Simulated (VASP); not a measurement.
# C in VASP: single point with PBE

Aim: the single point of C with PBE.

All numbers are computed with VASP 6.6.1; they aren't measurements. Logs are shortened: lines on timing, memory, paths and dates and some standing lists are left out, and cuts for length are marked.

**1. The cell of the first run**

The cell holds a slab with vacuum, 19 atoms: a = 7.398 Å, b = 7.398 Å, c = 13.000 Å, α = 90.00°, β = 90.00°, γ = 120.00°.

**2. Single point, PBE, collinear spin**

INCAR reads:

```
PREC = Accurate
ENCUT = 520
EDIFF = 1E-7
ISMEAR = 0
SIGMA = 0.02
LREAL = Auto
LASPH = T
NELM = 150
ALGO = Normal
ISIF = 2
LWAVE = F
LCHARG = F
ISPIN = 2
MAGMOM = 0 0 0 0 0 0 0 0 0 0 0 0 0 0 0 0 0 0 0.13
LORBIT = 11
GGA = PE
NBANDS = 57
```

KPOINTS reads:

```
Automatic mesh
0
Gamma
  2 2 1
```

POSCAR reads:

```
C
1.0
    7.3980000000      0.0000000000      0.0000000000
   -3.6990000000      6.4068560000      0.0000000000
    0.0000000000      0.0000000000     13.0000000000
C
19
Direct
   -0.0039136387     -0.0021300619      0.0736350000
    0.2178360000      0.1074611323      0.0720675385
    0.0014756541      0.3353022138      0.0714823077
    0.2236952685      0.4462269793      0.0744853077
    0.0016112471      0.6678353626      0.0675073077
    0.2220599818      0.7783919289      0.0706845385
    0.3257771326     -0.0023059672      0.0746340769
    0.5481515185      0.1105014691      0.0980188462
    0.3327228224      0.3324964694      0.0768076154
    0.5522930122      0.4458306851      0.0776310769
    0.3331504781      0.6665423727      0.0766878462
    0.5560004038      0.7793095397      0.0817668462
    0.6675051053      0.0004495185      0.0865532308
    0.8858527924      0.1100464877      0.0780936154
    0.6752950717      0.3426988214      0.0837196923
    0.8971740571      0.4486162948      0.0663476923
    0.6653863733      0.6680036199      0.0787390000
    0.8876008440      0.7776580276      0.0742895385
    0.6096162781      0.2648378549      0.1924260000
```

Potentials or basis: VASP PAW PBE potentials, release 64 (C).

The run is started by

```
cat potpaw_PBE.64/C/POTCAR > POTCAR
mpirun -np 1 vasp_std > vasp.out
```

OUTCAR:

```text
PREC = Accurate
   ENCUT = 520
   EDIFF = 1E-7
   ISMEAR = 0
   LREAL = Auto
   LASPH = T
   NELM = 150
   ISIF = 2
   ISPIN = 2
   LORBIT = 11
   GGA = PE

 ion  position               nearest neighbor table
   1  0.996  0.998  0.074-  18 1.41   2 1.42  14 1.43
   2  0.218  0.107  0.072-   7 1.40   1 1.42   9 1.44
   3  0.001  0.335  0.071-  16 1.40   4 1.42  14 1.45
   4  0.224  0.446  0.074-  11 1.41   3 1.42   9 1.43
   5  0.002  0.668  0.068-  16 1.41   6 1.41  18 1.44
   6  0.222  0.778  0.071-   7 1.41   5 1.41  11 1.43
   7  0.326  0.998  0.075-   2 1.40   6 1.41   8 1.46
   8  0.548  0.111  0.098-   7 1.46  13 1.48  15 1.50  19 1.58
   9  0.333  0.332  0.077-  10 1.41   4 1.43   2 1.44
  10  0.552  0.446  0.078-   9 1.41  17 1.42  15 1.45
  11  0.333  0.667  0.077-   4 1.41  12 1.43   6 1.43
  12  0.556  0.779  0.082-  17 1.41  13 1.42  11 1.43
  13  0.668  0.000  0.087-  14 1.40  12 1.42   8 1.48
  14  0.886  0.110  0.078-  13 1.40   1 1.43   3 1.45
  15  0.675  0.343  0.084-  16 1.44  10 1.45   8 1.50  19 1.51
  16  0.897  0.449  0.066-   3 1.40   5 1.41  15 1.44
  17  0.665  0.668  0.079-  12 1.41  10 1.42  18 1.42
  18  0.888  0.778  0.074-   1 1.41  17 1.42   5 1.44
  19  0.610  0.265  0.192-  15 1.51   8 1.58

  LATTYP: Found a hexagonal cell.
 ALAT       =     7.3980000000
 C/A-ratio  =     1.7572316842

  Lattice vectors:

 A1 = (   7.3980000000,   0.0000000000,   0.0000000000)
 A2 = (  -3.6990000000,   6.4068560000,   0.0000000000)
 A3 = (   0.0000000000,   0.0000000000,  13.0000000000)

Analysis of symmetry for initial positions (statically):
=====================================================================
 Subroutine PRICEL returns:
 Original cell was already a primitive cell.

 Routine SETGRP: Setting up the symmetry group for a
 hexagonal supercell.

 Subroutine GETGRP returns: Found  1 space group operations
 (whereof  1 operations were pure point group operations)
 out of a pool of 24 trial point group operations.

The static configuration has the point symmetry C_1 .

Analysis of symmetry for dynamics (positions and initial velocities):
=====================================================================
 Subroutine PRICEL returns:
 Original cell was already a primitive cell.

 Routine SETGRP: Setting up the symmetry group for a
 hexagonal supercell.

 Subroutine GETGRP returns: Found  1 space group operations
 (whereof  1 operations were pure point group operations)
 out of a pool of 24 trial point group operations.

The dynamic configuration has the point symmetry C_1 .

Analysis of structural, dynamic, and magnetic symmetry:
=====================================================================
 Subroutine PRICEL returns:
 Original cell was already a primitive cell.

 Routine SETGRP: Setting up the symmetry group for a
 hexagonal supercell.

 Subroutine GETGRP returns: Found  1 space group operations
 (whereof  1 operations were pure point group operations)
 out of a pool of 24 trial point group operations.

The overall configuration has the point symmetry C_1 .

 Subroutine INISYM returns: Found  1 space group operations
 (whereof  1 operations are pure point group operations),
 and found     1 'primitive' translations

----------------------------------------------------------------------------------------

                                     Primitive cell

  volume of cell :     616.1730

  direct lattice vectors                    reciprocal lattice vectors
     7.398000000  0.000000000  0.000000000     0.135171668  0.078041398  0.000000000
    -3.699000000  6.406856000  0.000000000     0.000000000  0.156082796  0.000000000
[... 76 lines left out ...]
  0.000000  0.000000  0.000000      1.000000
  0.500000  0.000000  0.000000      1.000000
  0.000000  0.500000  0.000000      1.000000
  0.500000  0.500000  0.000000      1.000000
   k-points           NKPTS =      4   k-points in BZ     NKDIM =      4   number of bands    NBANDS=     57
   number of dos      NEDOS =    301   number of ions     NIONS =     19
   total plane-waves  NPLWV = 307328
   dimension x,y,z NGX =    56 NGY =   56 NGZ =   98
   dimension x,y,z NGXF=   112 NGYF=  112 NGZF=  196
   ions per type =              19
   NGX,Y,Z   is equivalent  to a cutoff of  12.58, 12.58, 12.53 a.u.
   NGXF,Y,Z  is equivalent  to a cutoff of  25.17, 25.17, 25.06 a.u.
 SYSTEM =  unknown system
   PREC   = accura    normal or accurate (medium, high low for compatibility)
   ISTART =      0    job   : 0-new  1-cont  2-samecut
   ICHARG =      2    charge: 1-file 2-atom 10-const
   ISPIN  =      2    spin polarized calculation?
   LNONCOLLINEAR =      F non collinear calculations
   LSORBIT =      F    spin-orbit coupling
   LASPH  =      T    aspherical Exc in radial PAW
   ENCUT  =  520.0 eV  38.22 Ry    6.18 a.u.  13.76 13.76 24.17*2*pi/ulx,y,z
   NELM   =    150;   NELMIN=  2; NELMDL= -5     # of ELM steps
   EDIFF  = 0.1E-06   stopping-criterion for ELM
   LREAL  =      T    real-space projection
   EDIFFG = 0.1E-05   stopping-criterion for IOM
   NSW    =      0    number of steps for IOM
   IBRION =     -1    ionic relax: 0-MD 1-quasi-New 2-CG
   NFREE  =      0    steps in history (QN), initial steepest desc. (CG)
   ISIF   =      2    stress and relaxation
   ISYM   =      2    0-nonsym 1-usesym 2-fastsym
   POTIM  = 0.5000    time-step for ionic-motion
   TEBEG  =    0.0;   TEEND  =   0.0 temperature during run
   PSTRESS=    0.0 pullay stress
   NELECT =      76.0000    total number of electrons
   NUPDOWN=      -1.0000    fix difference up-down
   EMIN   =  10.00;   EMAX   =-10.00  energy-range for DOS
   EFERMI =   0.00;   METHOD = LEGACY
   ISMEAR =     0;   SIGMA  =   0.02  broadening in eV -4-tet -1-fermi 0-gaus
   EFERMI_NEDOS =   21; number of points for ismear=-14 and -15
   IALGO  =     38    algorithm
   IMIX   =      4    mixing-type and parameters
     AMIX     =   0.40;   BMIX     =  1.00
     AMIX_MAG =   1.60;   BMIX_MAG =  1.00
  volume/ion in A,a.u.               =      32.43       218.85
  Fermi-wavevector in a.u.,A,eV,Ry     =   0.814914  1.539964  9.035424  0.664085
  Thomas-Fermi vector in A             =   1.924907
   LORBIT       =     11    0 simple, 1 ext, 2 COOP (PROOUT), +10 PAW based schemes
   GGA     = PE    functional components
   LHFCALC =     F    Hartree Fock is set to
   AEXX    =    0.0000 exact exchange contribution
   IVDW    =     0    specifies the selected vdW correction
   LEPSILON=     F    determine dielectric tensor
   LRPA    =     F    only Hartree local field effects (RPA)
 spin polarized calculation
 Gauss-broadening in eV      SIGMA  =   0.02
  energy-cutoff  :      520.00
  volume of cell :      616.17
 maximum number of plane-waves:     16651
 NGX is ok and might be reduce to    56

 number of electron      76.0000000 magnetization      -0.0015262

 number of electron      76.0000000 magnetization       0.0000136

 Free energy of the ion-electron system (eV)
  ---------------------------------------------------
  ext. energy  EPLUGINS =         0.00000000
  ---------------------------------------------------
  free energy    TOTEN  =      -168.49775530 eV

  energy without entropy =     -168.49768780  energy(sigma->0) =     -168.49772155

 E-fermi :  -2.3046     XC(G=0):  -3.5434

 val. band max:       -2.3465446462   @ k =   0.0000   0.5000   0.0000
 cond. band min:      -2.2624977438   @ k =   0.0000   0.0000   0.0000
 fundamental gap:      0.0840469024
 Fermi energy:        -2.3045524189

 spin component 1

 k-point     1 :       0.0000    0.0000    0.0000
  band No.  band energies     occupation
      1     -22.1854      1.00000
      2     -20.4268      1.00000
      3     -19.3424      1.00000
      4     -19.2689      1.00000
      5     -19.2178      1.00000
      6     -19.1588      1.00000
[... 201 lines left out ...]
     49       3.6896      0.00000
     50       3.9312      0.00000
 Fermi energy:        -2.3045524189

 spin component 2

 k-point     1 :       0.0000    0.0000    0.0000
  band No.  band energies     occupation
      1     -22.1854      1.00000
      2     -20.4268      1.00000
      3     -19.3424      1.00000
      4     -19.2689      1.00000
      5     -19.2178      1.00000
      6     -19.1588      1.00000
[... 201 lines left out ...]
     49       3.6896      0.00000
     50       3.9311      0.00000
 [bands above 50 left out]

------------------------ aborting loop because EDIFF is reached ----------------------------------------

  FORCE on cell =-STRESS in cart. coord.  units (eV):
  Direction    XX          YY          ZZ          XY          YZ          ZX
  --------------------------------------------------------------------------------------
  -------------------------------------------------------------------------------------
  Total        5.7931671      4.8715751      0.1870793      3.7210772     -0.5987544      0.3841286
  in kB       15.0634343     12.6671042      0.4864449      9.6755715     -1.5568854      0.9988139
  external PRESSURE =       9.4056611 kB  Pullay stress =       0.0000000 kB

 VOLUME and BASIS-vectors are now :
 -----------------------------------------------------------------------------
  energy-cutoff  :      520.00
  volume of cell :      616.17
      direct lattice vectors                 reciprocal lattice vectors
     7.398000000  0.000000000  0.000000000     0.135171668  0.078041398  0.000000000
    -3.699000000  6.406856000  0.000000000     0.000000000  0.156082796  0.000000000
     0.000000000  0.000000000 13.000000000     0.000000000  0.000000000  0.076923077

 POSITION                                       TOTAL-FORCE (eV/Angst)
 -----------------------------------------------------------------------------------
      3.67793      6.39321      0.95726        -0.010142      0.035670     -0.031793
      1.21405      0.68849      0.93688        -0.004367      0.004984     -0.000253
     -1.22937      2.14823      0.92927        -0.003941      0.023573      0.028069
      0.00430      2.85891      0.96831         0.003651      0.013417      0.008913
     -2.45840      4.27872      0.87760        -0.026587      0.023437     -0.064502
     -1.23647      4.98705      0.91890        -0.007325     -0.010991     -0.077573
[... 11 lines left out ...]
      3.68991      4.98234      0.96576         0.001355      0.019510     -0.071581
      3.53031      1.69678      2.50154         0.266512     -0.393085      0.140440
 -----------------------------------------------------------------------------------
    total drift:                               -0.015415     -0.010084      0.006609

  FREE ENERGIE OF THE ION-ELECTRON SYSTEM (eV)
  ---------------------------------------------------
  free  energy   TOTEN  =      -168.4977552995 eV

  energy  without entropy=     -168.4976878007  energy(sigma->0) =     -168.49772155

 total charge

# of ion       s       p       d       tot
------------------------------------------
    1        0.864   1.792   0.000   2.656
    2        0.860   1.810   0.000   2.670
    3        0.863   1.789   0.000   2.652
    4        0.863   1.793   0.000   2.656
    5        0.867   1.788   0.000   2.655
    6        0.865   1.803   0.000   2.668
[... 11 lines left out ...]
   18        0.861   1.790   0.000   2.651
   19        0.998   1.258   0.000   2.256
--------------------------------------------------
tot         16.498  33.494   0.000  49.992

 magnetization (x)

# of ion       s       p       d       tot
------------------------------------------
    1       -0.000  -0.000   0.000  -0.000
    2        0.000   0.000   0.000   0.000
    3       -0.000  -0.000   0.000  -0.000
    4        0.000   0.000   0.000   0.000
    5       -0.000  -0.000   0.000  -0.000
    6        0.000   0.000   0.000   0.000
[... 11 lines left out ...]
   18        0.000  -0.000   0.000  -0.000
   19        0.000   0.000   0.000   0.000
--------------------------------------------------
tot          0.000  -0.000   0.000  -0.000
```

Wall time 16 min (1 thread of Intel Xeon 8259CL, shared host); peak memory 0.9 GiB.

Results:

```yaml
Free_energy: -168.4978 eV
Largest_force: 0.495 eV/Å
Net_moment: 0.00 μB per cell
Valence_electrons_inside_the_program's_atomic_spheres: C 2.66, 2.67, 2.65, 2.62, 2.63, 2.64, 2.68, 2.26 (each value once)
```

Forces on the atoms (eV/Å):
```
C   -0.010  0.036 -0.032
C   -0.004  0.005  0.000
C   -0.004  0.024  0.028
C    0.004  0.013  0.009
C   -0.027  0.023 -0.065
C   -0.007 -0.011 -0.078
C   -0.035  0.019 -0.021
C   -0.029 -0.041  0.245
C   -0.001  0.059  0.017
C   -0.035  0.061 -0.176
C   -0.017  0.013 -0.027
C   -0.019 -0.003 -0.059
C   -0.013  0.039  0.034
C   -0.007  0.004  0.016
C   -0.006  0.090  0.189
C   -0.011  0.012 -0.005
C   -0.045  0.030 -0.144
C    0.001  0.020 -0.072
C    0.267 -0.393  0.140
```

Caveat: the k points lie up to 0.49 Å⁻¹ apart; there is no dipole correction, which matters where the two faces differ.
